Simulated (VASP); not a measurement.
# NaH (P2_1/m) in VASP: single point with HSE06

Aim: the single point of NaH with HSE06.

Program: VASP 6.6.1. These are calculated values, not measurements. Logs are shortened: lines on timing, memory, paths and dates and some standing lists are left out, and cuts for length are marked.

**1. The cell of the first run**

It takes space group P2_1/m (No. 11, monoclinic). The conventional cell has a = 3.916 Å, b = 4.828 Å, c = 3.954 Å, α = 90.00°, β = 119.06°, γ = 90.00°. Na (site symmetry m) has 5 H at 2.28 to 2.41 Å within 3.0 Å. H (site symmetry m) has 5 Na at 2.28 to 2.41 Å within 3.0 Å.

**2. Single point, HSE06 (shear xy strain +2.2%)**

The input, POSCAR:

```
NaH
1.0
    3.9532815480      0.0428931048      0.0000000000
   -1.9394942556      3.4021956965      0.0000000000
    0.0000000000      0.0000000000      4.8282923038
Na H
2 2
Direct
    0.3304946595      0.6667724531     -0.0625000000
    0.6695053405      0.3332275469      0.4375000000
    0.3300612698      0.6667433221      0.4375000000
    0.6699387302      0.3332566779      0.9375000000
```

The input, INCAR.step1:

```
PREC = Accurate ; ENCUT = 520
EDIFF = 1E-5 ; ISMEAR = 0
SIGMA = 0.01 ; LREAL = F
LASPH = T ; NELM = 100
ALGO = Normal ; ISIF = 2
LWAVE = T ; LCHARG = F
NBANDS = 16 ; GGA = PE
KPAR = 2
```

The input, INCAR.step2:

```
PREC = Accurate ; ENCUT = 520
EDIFF = 1E-6 ; ISMEAR = 0
SIGMA = 0.01 ; LREAL = F
LASPH = T ; NELM = 100
ALGO = Normal ; ISIF = 2
LWAVE = F ; LCHARG = F
GGA = PE ; LHFCALC = T
HFSCREEN = 0.2079 ; PRECFOCK = Normal
NBANDS = 16 ; ISTART = 1
KPAR = 2
```

The input, KPOINTS:

```
Automatic mesh
0
Gamma
  6 6 4
```

Potentials or basis: VASP PAW PBE potentials, release 64 (Na_pv, H).

The run is started by

```console
> cat potpaw_PBE.64/Na_pv/POTCAR potpaw_PBE.64/H/POTCAR > POTCAR
> cp INCAR.step1 INCAR
> mpirun -np 2 vasp_std > vasp.out
> cp INCAR.step2 INCAR
> mpirun -np 2 vasp_std > vasp.out
```

OUTCAR:

```text
PREC = Accurate
   ENCUT = 520
   EDIFF = 1E-6
   ISMEAR = 0
   LREAL = F
   LASPH = T
   NELM = 100
   ISIF = 2
   GGA = PE
   LHFCALC = T
   HFSCREEN = 0.2079
   PRECFOCK = Normal
   ISTART = 1

 ion  position               nearest neighbor table
   1  0.330  0.667  0.938-
   2  0.670  0.333  0.438-
   3  0.330  0.667  0.438-
   4  0.670  0.333  0.938-

  Warning from LATTYP: Monoclinic adjustment (A1->A3, A2->A1, A3->A2)!
  LATTYP: Found a simple monoclinic cell.
 ALAT       =     3.9161937548
 B/A-ratio  =     1.2329043470
 C/A-ratio  =     1.0095297842
 COS(beta)  =    -0.4857952831

  Lattice vectors:

 A1 = (  -1.9394942556,   3.4021956965,   0.0000000000)
 A2 = (   0.0000000000,   0.0000000000,   4.8282923038)
 A3 = (   3.9532815480,   0.0428931048,   0.0000000000)

Analysis of symmetry for initial positions (statically):
=====================================================================
 Subroutine PRICEL returns:
 Original cell was already a primitive cell.

 Routine SETGRP: Setting up the symmetry group for a
 simple monoclinic supercell.

 Subroutine GETGRP returns: Found  4 space group operations
 (whereof  1 operations were pure point group operations)
 out of a pool of  4 trial point group operations.

The static configuration has the point symmetry C_1 .
 The point group associated with its full space group is C_2h.

Analysis of symmetry for dynamics (positions and initial velocities):
=====================================================================
 Subroutine PRICEL returns:
 Original cell was already a primitive cell.

 Routine SETGRP: Setting up the symmetry group for a
 simple monoclinic supercell.

 Subroutine GETGRP returns: Found  4 space group operations
 (whereof  1 operations were pure point group operations)
 out of a pool of  4 trial point group operations.

The dynamic configuration has the point symmetry C_1 .
 The point group associated with its full space group is C_2h.

 Subroutine INISYM returns: Found  4 space group operations
 (whereof  1 operations are pure point group operations),
 and found     1 'primitive' translations

[... 104 lines left out ...]
   ISIF   =      2    stress and relaxation
   ISYM   =      3    0-nonsym 1-usesym 2-fastsym
   POTIM  = 0.5000    time-step for ionic-motion
   TEBEG  =    0.0;   TEEND  =   0.0 temperature during run
   PSTRESS=    0.0 pullay stress
   NELECT =      16.0000    total number of electrons
   NUPDOWN=      -1.0000    fix difference up-down
   EMIN   =  10.00;   EMAX   =-10.00  energy-range for DOS
   EFERMI =   0.00;   METHOD = LEGACY
   ISMEAR =     0;   SIGMA  =   0.01  broadening in eV -4-tet -1-fermi 0-gaus
   EFERMI_NEDOS =   21; number of points for ismear=-14 and -15
   IALGO  =     38    algorithm
   IMIX   =      1    mixing-type and parameters
     AMIX     =   0.40;   BMIX     =  1.00
     AMIX_MAG =   1.60;   BMIX_MAG =  1.00
  volume/ion in A,a.u.               =      16.34       110.24
  Fermi-wavevector in a.u.,A,eV,Ry     =   1.024201  1.935460 14.272351  1.048988
  Thomas-Fermi vector in A             =   2.157976
   LORBIT       =      0    0 simple, 1 ext, 2 COOP (PROOUT), +10 PAW based schemes
   GGA     = PE    functional components
   LHFCALC =     T    Hartree Fock is set to
   PRECFOCK=normal    Normal, Fast or Accurate (Low or Medium for compatibility)
   ENCUT4O =  -1.0   cutoff for four orbital integrals eV
   NKREDX  =     1    reduce k-point grid by
   NKREDY  =     1    reduce k-point grid by
   NKREDZ  =     1    reduce k-point grid by
   AEXX    =    0.2500 exact exchange contribution
   HFSCREEN=    0.2079 screening length (either q_TF or 0.3 A-1)
   HFSCREENC=   0.2079 screening length for correlation (either q_TF or 0.3 A-1)
   ENCUTFOCK=  -1.0 apply spherical cutoff to Coloumb kernel
   IVDW    =     0    specifies the selected vdW correction
   LEPSILON=     F    determine dielectric tensor
   LRPA    =     F    only Hartree local field effects (RPA)
 non-spin polarized calculation
 Gauss-broadening in eV      SIGMA  =   0.01
  energy-cutoff  :      520.00
  volume of cell :       65.34
 maximum number of plane-waves:      1775
 NGX is ok and might be reduce to    30

 number of electron      16.0000019 magnetization

 Free energy of the ion-electron system (eV)
  ---------------------------------------------------
  ext. energy  EPLUGINS =         0.00000000
  ---------------------------------------------------
  free energy    TOTEN  =       -11.41260836 eV

  energy without entropy =      -11.41260836  energy(sigma->0) =      -11.41260836

 E-fermi :  -2.0601     XC(G=0):  -5.9821

 val. band max:       -2.1355918493   @ k =  -0.1667   0.1667   0.0000
 cond. band min:       2.1207151439   @ k =   0.3333   0.3333   0.0000
 fundamental gap:      4.2563069932
 Fermi energy:        -2.0600712805

 k-point     1 :       0.0000    0.0000    0.0000
  band No.  band energies     occupation
      1     -26.7379      2.00000
      2     -26.7037      2.00000
      3     -26.7016      2.00000
      4     -26.6787      2.00000
      5     -26.6749      2.00000
      6     -26.6580      2.00000
[... 433 lines left out ...]
      3     -26.7071      2.00000
      4     -26.6856      2.00000
      5     -26.6813      2.00000
      6     -26.6685      2.00000
[... 8 lines left out ...]
     15      10.3226      0.00000
     16      11.4468      0.00000

 [... further k-points ...]

------------------------ aborting loop because EDIFF is reached ----------------------------------------

  FORCE on cell =-STRESS in cart. coord.  units (eV):
  Direction    XX          YY          ZZ          XY          YZ          ZX
  --------------------------------------------------------------------------------------
  -------------------------------------------------------------------------------------
  Total        0.0413964      0.0472283      0.0506732     -0.0370852      0.0000000      0.0000000
  in kB        1.0150437      1.1580417      1.2425117     -0.9093325      0.0000000      0.0000000
  external PRESSURE =       1.1385323 kB  Pullay stress =       0.0000000 kB

 VOLUME and BASIS-vectors are now :
 -----------------------------------------------------------------------------
  energy-cutoff  :      520.00
  volume of cell :       65.34
      direct lattice vectors                 reciprocal lattice vectors
     3.953281548  0.042893105  0.000000000     0.251399435  0.143315613  0.000000000
    -1.939494256  3.402195697  0.000000000    -0.003169513  0.292120982  0.000000000
     0.000000000  0.000000000  4.828292304     0.000000000  0.000000000  0.207112564

 POSITION                                       TOTAL-FORCE (eV/Angst)
 -----------------------------------------------------------------------------------
      0.01334      2.28267      4.52652         0.000158     -0.000298      0.000000
      2.00045      1.16242      2.11238        -0.000158      0.000298      0.000000
      0.01168      2.28255      2.11238         0.001426      0.000125      0.000000
      2.00211      1.16254      4.52652        -0.001426     -0.000125      0.000000
 -----------------------------------------------------------------------------------
    total drift:                               -0.000000     -0.000000      0.000000

  FREE ENERGIE OF THE ION-ELECTRON SYSTEM (eV)
  ---------------------------------------------------
  free  energy   TOTEN  =       -11.4126083598 eV

  energy  without entropy=      -11.4126083598  energy(sigma->0) =      -11.41260836
```

OUTCAR.step1:

```text
PREC = Accurate
   ENCUT = 520
   EDIFF = 1E-5
   ISMEAR = 0
   LREAL = F
[... 691 lines left out ...]
      0.01334      2.28267      4.52652        -0.000267     -0.000311      0.000000
      2.00045      1.16242      2.11238         0.000267      0.000311     -0.000000
      0.01168      2.28255      2.11238         0.001210      0.000117     -0.000000
      2.00211      1.16254      4.52652        -0.001210     -0.000117      0.000000
 -----------------------------------------------------------------------------------
    total drift:                                0.000000      0.000000      0.000000

  FREE ENERGIE OF THE ION-ELECTRON SYSTEM (eV)
  ---------------------------------------------------
  free  energy   TOTEN  =       -10.0726279841 eV

  energy  without entropy=      -10.0726279841  energy(sigma->0) =      -10.07262798
```

OSZICAR.step1:

```text
N       E                     dE             d eps       ncg     rms          rms(c)
DAV:   1     0.115741377634E+03    0.11574E+03   -0.84383E+03  1920   0.103E+03
DAV:   2    -0.484488667090E+01   -0.12059E+03   -0.11613E+03  2024   0.297E+02
DAV:   3    -0.110427614108E+02   -0.61979E+01   -0.61806E+01  2560   0.719E+01
DAV:   4    -0.111272461847E+02   -0.84485E-01   -0.84480E-01  2096   0.933E+00
DAV:   5    -0.111286582718E+02   -0.14121E-02   -0.14121E-02  2544   0.120E+00    0.488E+00
DAV:   6    -0.102708042000E+02    0.85785E+00   -0.33995E-01  2616   0.367E+00    0.223E+00
DAV:   7    -0.100499504715E+02    0.22085E+00   -0.44596E-01  2376   0.293E+00    0.562E-01
DAV:   8    -0.100718489454E+02   -0.21898E-01   -0.34901E-02  1984   0.153E+00    0.151E-01
DAV:   9    -0.100726110099E+02   -0.76206E-03   -0.55245E-03  2192   0.635E-01    0.493E-02
DAV:  10    -0.100725508761E+02    0.60134E-04   -0.31285E-04  2128   0.118E-01    0.152E-02
DAV:  11    -0.100726345793E+02   -0.83703E-04   -0.88505E-05  1944   0.515E-02    0.171E-02
DAV:  12    -0.100726279841E+02    0.65952E-05   -0.91001E-06  2448   0.175E-02
   1 F= -.10072628E+02 E0= -.10072628E+02  d E =-.108043E-11
```

Wall time 29 min (2 MPI ranks of Intel Xeon Platinum 8488C (Sapphire Rapids), shared host); peak memory 0.33 GiB.

What came out:

```
Free energy            : -11.4126 eV
Pressure               : 0.1 GPa
Band gap on the k mesh : 4.26 eV (least direct gap 5.20 eV)
```

Stress tensor (GPa, compression positive):
```
 0.10 -0.09  0.00
-0.09  0.12  0.00
 0.00  0.00  0.12
```

Caveat: the cell differs from its parent crystal (shear xy strain +2.2%); the structure was generated, so it needn't be the stable form of NaH; the PAW data sets were made with another functional, which shifts forces and pressure a little. A k mesh can miss the band edges.
